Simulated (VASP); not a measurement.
# LiF in VASP: notebook, part 2 of 2

VASP 6.6.1. Earlier steps stand in the parts before.

## (3) Single point, PBE

INCAR

```
PREC = Accurate
ENCUT = 520
EDIFF = 1E-6
ISMEAR = 0
SIGMA = 0.02
LREAL = False
LASPH = True
NELM = 80
ALGO = Normal
ISIF = 2
LWAVE = False
LCHARG = False
GGA = PE
NBANDS = 12
```

KPOINTS

```
regular mesh
0
Gamma
  10 10 10
```

POSCAR

```
LiF
1.0
    0.0000000000      2.0343030395      2.0343030395
    2.0343030395      0.0000000000      2.0343030395
    2.0343030395      2.0343030395      0.0000000000
Li F
1 1
Direct
    0.5000000000      0.5000000000      0.5000000000
    0.0000000000      0.0000000000      0.0000000000
```

Potentials or basis: VASP PAW PBE potentials, release 64 (Li_sv, F).

Started as:

```bash
> cat potpaw_PBE.64/Li_sv/POTCAR potpaw_PBE.64/F/POTCAR > POTCAR
> mpirun -np 1 vasp_std > vasp.out
```

Wall time 14 s (1 thread of Intel Xeon Platinum 8259CL at 2.50GHz (Skylake/Cascade Lake), shared host); peak memory 0.13 GiB.

The run converged. Its results:

```
Free energy            : -9.6409 eV
Band gap on the k mesh : 8.82 eV
```

Levels at points of the mesh, in eV from the valence-band top:
```
           k point  band 2  band 3  band 4  band 5  band 6  band 7  band 8  band 9
(0.00, 0.00, 0.00)  -19.89    0.00    0.00    0.00    8.82   23.57   23.57   23.57
(0.50, 0.00, 0.00)  -19.48   -2.43   -0.22   -0.22   10.62   16.38   18.65   18.65
(0.50, 0.50, 0.00)  -19.24   -2.88   -0.95   -0.95   14.53   16.33   17.09   19.88
```

Caveat: the cutoff is under 1.25 times the usual one of these potentials, so pressure, stress and relaxed cells hold a basis-set (Pulay) error. A k mesh can miss the band edges.

## (4) Single point, PBE

INCAR

```
SYSTEM = LiF
  PREC = Accurate
  ENCUT = 520
  EDIFF = 1E-7
  ISMEAR = 0
  SIGMA = 0.02
  LREAL = .FALSE.
  LASPH = .TRUE.
  NELM = 80
  ALGO = Normal
  ISIF = 2
  LWAVE = .FALSE.
  LCHARG = .FALSE.
  GGA = PE
  NBANDS = 12
```

KPOINTS

```
Automatic mesh
0
G
  10 10 10
  0 0 0
```

POSCAR is that of step 3.

Started as:

```bash
> cat potpaw_PBE.64/Li_sv/POTCAR potpaw_PBE.64/F/POTCAR > POTCAR
> mpirun -np 1 vasp_std > vasp.out
```

Run time: 11 s. Hardware: 1 thread of Intel Xeon Platinum 8259CL at 2.50GHz (Skylake/Cascade Lake), shared host; peak memory 0.13 GiB.

It converged, with:

| Quantity | Value |
| --- | --- |
| Free energy | -9.6409 eV |
| Band gap on the k mesh | 8.83 eV |

Levels at points of the mesh, in eV from the valence-band top:
```tsv
k point	band 1	band 2	band 3	band 4	band 5	band 6	band 7	band 8	band 9	band 10
(0.00, 0.00, 0.00)	-40.99	-19.89	0.00	0.00	0.00	8.83	23.57	23.57	23.57	24.03
(0.50, 0.00, 0.00)	-40.94	-19.48	-2.43	-0.22	-0.22	10.62	16.38	18.65	18.65	29.82
(0.50, 0.50, 0.00)	-40.93	-19.24	-2.88	-0.95	-0.95	14.53	16.33	17.09	19.88	19.88
```

Caveat: the cutoff is under 1.25 times the usual one of these potentials, so pressure, stress and relaxed cells hold a basis-set (Pulay) error.

## (5) Relaxation of cell and atoms, PBE

INCAR

```
SYSTEM = LiF
  ALGO = Normal
  EDIFF = 1E-6
  EDIFFG = -0.01
  ENCUT = 600
  GGA = PE
  IBRION = 2
  ISIF = 3
  ISMEAR = 0
  LASPH = .True.
  LCHARG = .False.
  LREAL = .False.
  LWAVE = .False.
  NELM = 60
  NSW = 100
  PREC = Accurate
  SIGMA = 0.02
```

KPOINTS

```
k-points
0
Gamma
  10 10 10
  0 0 0
```

POSCAR is that of step 4.

Started as:

```bash
> cat potpaw_PBE.64/Li_sv/POTCAR potpaw_PBE.64/F/POTCAR > POTCAR
> mpirun -np 1 vasp_std > vasp.out
```

It took 19 s on 1 thread of Intel Xeon Platinum 8259CL at 2.50GHz (Skylake/Cascade Lake), shared host; peak memory 0.13 GiB.

The run converged. Its results:

| Property | Result |
| --- | --- |
| Free energy | -9.6438 eV |
| Relaxed volume | 8.32 Å³/atom |
| Relaxed cell | a = 2.865 Å, b = 2.865 Å, c = 2.865 Å, α = 60.00°, β = 60.00°, γ = 60.00° |
| Space group after relaxing (to 0.1 Å) | Fm-3m (No. 225) |
| Energy gained by relaxing | 0.2 meV/atom |
| Ionic steps | 3 |
| Pressure after relaxing | 0.0 GPa |
| Band gap on the k mesh | 8.93 eV |

Step by step:
| step | energy change (eV) | largest force (eV/Å) | pressure (GPa) | volume (Å³) |
| --- | --- | --- | --- | --- |
| 1 | 0.0000 | 0.0000 | -0.80 | 16.84 |
| 2 | -0.0004 | 0.0000 | -0.40 | 16.73 |
| 3 | -0.0005 | 0.0000 | 0.00 | 16.64 |

Final structure:
```cif
data_structure
_symmetry_space_group_name_H-M 'P 1'
_symmetry_Int_Tables_number 1
_cell_length_a 2.8654
_cell_length_b 2.8654
_cell_length_c 2.8654
_cell_angle_alpha 60.000
_cell_angle_beta 60.000
_cell_angle_gamma 60.000
_cell_volume 16.64
loop_
_atom_site_label
_atom_site_type_symbol
_atom_site_fract_x
_atom_site_fract_y
_atom_site_fract_z
_atom_site_occupancy
Li1 Li 0.50000 0.50000 0.50000 1
F1 F 0.00000 0.00000 0.00000 1
```

Levels at points of the mesh, in eV from the valence-band top:
| k point | band 1 | band 2 | band 3 | band 4 | band 5 | band 6 | band 7 | band 8 | band 9 |
| --- | --- | --- | --- | --- | --- | --- | --- | --- | --- |
| (0.00, 0.00, 0.00) | -40.96 | -19.93 | 0.00 | 0.00 | 0.00 | 8.93 | 23.73 | 23.73 | 23.73 |
| (0.50, 0.00, 0.00) | -40.90 | -19.50 | -2.46 | -0.22 | -0.22 | 10.68 | 16.52 | 18.75 | 18.75 |
| (0.50, 0.50, 0.00) | -40.89 | -19.25 | -2.93 | -0.97 | -0.97 | 14.64 | 16.39 | 17.23 | 20.02 |

Caveat: the cutoff is under 1.25 times the usual one of these potentials, so pressure, stress and relaxed cells hold a basis-set (Pulay) error. A k mesh can miss the band edges.

## (6) Single point, PBE

INCAR

```
SYSTEM = LiF
PREC = Accurate ; ENCUT = 520
EDIFF = 1E-6 ; ISMEAR = 0
SIGMA = 0.1 ; LREAL = .False.
LASPH = .True. ; NELM = 80
ALGO = Normal ; ISIF = 2
LWAVE = .False. ; LCHARG = .False.
GGA = PE ; NBANDS = 42
```

KPOINTS

```
Automatic mesh
0
Gamma
  6 6 1
  0 0 0
```

POSCAR

```
LiF
1.0
   -2.8768825341     -0.0002624445     -0.0000841088
    1.4381555598     -2.4914101547      0.0000639822
    0.0028118166     -0.0018486697     14.0941195541
Li F
6 6
Direct
    0.4165958410      0.3332898151      0.1666690571
    0.4166739652      0.3333185749      0.6666748422
    0.0833891869      0.6667081254      0.3333312992
    0.0833314132      0.6666961273      0.8333280336
    0.7500027199      0.9999992309     -0.0000070022
    0.7500882453      1.0000023236      0.5000013561
    0.0832993624      0.6666885308      0.0833352622
    0.0833790667      0.6666807521      0.5833382647
    0.4167038179      0.3333114874      0.4166656761
    0.4166461161      0.3333140375      0.9166613144
   -0.2500765990     -0.0000189122      0.2499990895
   -0.2500331357      0.0000099069      0.7500028074
```

Potentials or basis: VASP PAW PBE potentials, release 64 (Li_sv, F).

Started as:

```bash
> cat potpaw_PBE.64/Li_sv/POTCAR potpaw_PBE.64/F/POTCAR > POTCAR
> mpirun -np 1 vasp_std > vasp.out
```

OUTCAR:

```text
SYSTEM = LiF
   PREC = Accurate
   ENCUT = 520
   EDIFF = 1E-6
   ISMEAR = 0
   LREAL = .False.
   LASPH = .True.
   NELM = 80
   ISIF = 2
   GGA = PE

 ion  position               nearest neighbor table
   1  0.417  0.333  0.167-  11 2.03   7 2.03   7 2.03  11 2.03  11 2.03   7 2.03
   2  0.417  0.333  0.667-  12 2.03   8 2.03   8 2.03  12 2.03  12 2.03   8 2.03
   3  0.083  0.667  0.333-   9 2.03  11 2.03  11 2.03   9 2.03  11 2.03   9 2.03
   4  0.083  0.667  0.833-  12 2.03  10 2.03  10 2.03  12 2.03  12 2.03  10 2.03
   5  0.750  1.000  1.000-   7 2.03  10 2.03  10 2.03  10 2.03   7 2.03   7 2.03
   6  0.750  0.000  0.500-   8 2.03   9 2.03   9 2.03   8 2.03   9 2.03   8 2.03
   7  0.083  0.667  0.083-   5 2.03   1 2.03   1 2.03   5 2.03   1 2.03   5 2.03
   8  0.083  0.667  0.583-   6 2.03   2 2.03   2 2.03   6 2.03   2 2.03   6 2.03
   9  0.417  0.333  0.417-   6 2.03   3 2.03   3 2.03   6 2.03   6 2.03   3 2.03
  10  0.417  0.333  0.917-   5 2.03   4 2.03   4 2.03   5 2.03   5 2.03   4 2.03
  11  0.750  1.000  0.250-   1 2.03   3 2.03   3 2.03   1 2.03   1 2.03   3 2.03
  12  0.750  0.000  0.750-   2 2.03   4 2.03   4 2.03   4 2.03   2 2.03   2 2.03

[... 1107 lines left out ...]
     42      15.1871      0.00000

------------------------ aborting loop because EDIFF is reached ----------------------------------------

  FORCE on cell =-STRESS in cart. coord.  units (eV):
  Direction    XX          YY          ZZ          XY          YZ          ZX
  --------------------------------------------------------------------------------------
  -------------------------------------------------------------------------------------
  Total       -0.2930477     -0.2932670     -0.2962258     -0.0048945      0.0034116     -0.0043714
  in kB       -4.6475135     -4.6509917     -4.6979161     -0.0776236      0.0541054     -0.0693265
  external PRESSURE =      -4.6654738 kB  Pullay stress =       0.0000000 kB

 VOLUME and BASIS-vectors are now :
 -----------------------------------------------------------------------------
  energy-cutoff  :      520.00
  volume of cell :      101.02
      direct lattice vectors                 reciprocal lattice vectors
    -2.876882534 -0.000262444 -0.000084109    -0.347580179 -0.200639129  0.000043026
     1.438155560 -2.491410155  0.000063982     0.000036616 -0.401357979 -0.000052652
     0.002811817 -0.001848670 14.094119554    -0.000002074  0.000000625  0.070951577

 POSITION                                       TOTAL-FORCE (eV/Angst)
 -----------------------------------------------------------------------------------
     -0.71871     -0.83078      2.34904        -0.000009     -0.000186     -0.000324
     -0.71748     -0.83178      9.39618         0.000045     -0.000110     -0.000604
      0.71987     -1.66168      4.69805         0.000183      0.000243      0.000089
      0.72142     -1.66258     11.74506         0.000019      0.000135      0.000412
     -0.71670     -2.49345     14.09402         0.000143     -0.000004      0.000515
     -2.15651     -0.00113      7.04702         0.000206      0.000017      0.000010
      0.71939     -1.66117      1.17457        -0.000088      0.000216     -0.000449
      0.72056     -1.66208      8.22167         0.000007      0.000097     -0.000020
     -0.71828     -0.83130      5.87252         0.000055     -0.000176      0.000174
     -0.71671     -0.83223     12.91952         0.000042     -0.000168      0.000121
     -0.71861     -2.49202      3.52352        -0.000359     -0.000092      0.000199
     -2.15544     -0.00161     10.57057        -0.000242      0.000029     -0.000122
 -----------------------------------------------------------------------------------
    total drift:                                0.000017      0.000005     -0.000006

  FREE ENERGIE OF THE ION-ELECTRON SYSTEM (eV)
  ---------------------------------------------------
  free  energy   TOTEN  =       -57.8452815975 eV

  energy  without entropy=      -57.8452815975  energy(sigma->0) =      -57.84528160
```

Run time: 98 s. Hardware: 1 thread of Intel Xeon Platinum 8259CL at 2.50GHz (Skylake/Cascade Lake), shared host; peak memory 0.25 GiB.

Results:

```
Free energy            : -57.8453 eV
Band gap on the k mesh : 8.82 eV
```

Caveat: the k points lie up to 0.45 Å⁻¹ apart; the cutoff is under 1.25 times the usual one of these potentials, so pressure, stress and relaxed cells hold a basis-set (Pulay) error.

## (7) The runs side by side

| task | cell | k mesh | cutoff (eV) | smearing | gap on the mesh (eV) |
| --- | --- | --- | --- | --- | --- |
| single point | a = 2.877 Å, angles 60.0°, 2 atoms, atomic positions A | 8 × 8 × 8 | 520 | gaussian 0.1 eV | 8.83 |
| single point | a = 2.877 Å, angles 60.0°, 2 atoms, atomic positions A | 10 × 10 × 10 | 520 | gaussian 0.02 eV | 8.83 |
| relaxation of cell and atoms | relaxed from a = 2.877 Å, angles 60.0°, 2 atoms, atomic positions A | 10 × 10 × 10 | 600 | gaussian 0.02 eV | 8.93 |
| single point | a = 2.877, b = 2.877, c = 14.094 Å, angles 90.0, 90.0, 120.0°, 12 atoms, atomic positions B | 6 × 6 × 1 | 520 | gaussian 0.1 eV | 8.82 |

Alike in all rows: level PBE; potentials or basis VASP PAW PBE potentials, release 64 (Li_sv, F); no spin polarisation.

Caveats: some runs use coarse meshes; the cutoff is under 1.25 times the usual one of these potentials, so pressure, stress and relaxed cells hold a basis-set (Pulay) error.

Absolute energies hang on the potentials; compare differences alone.
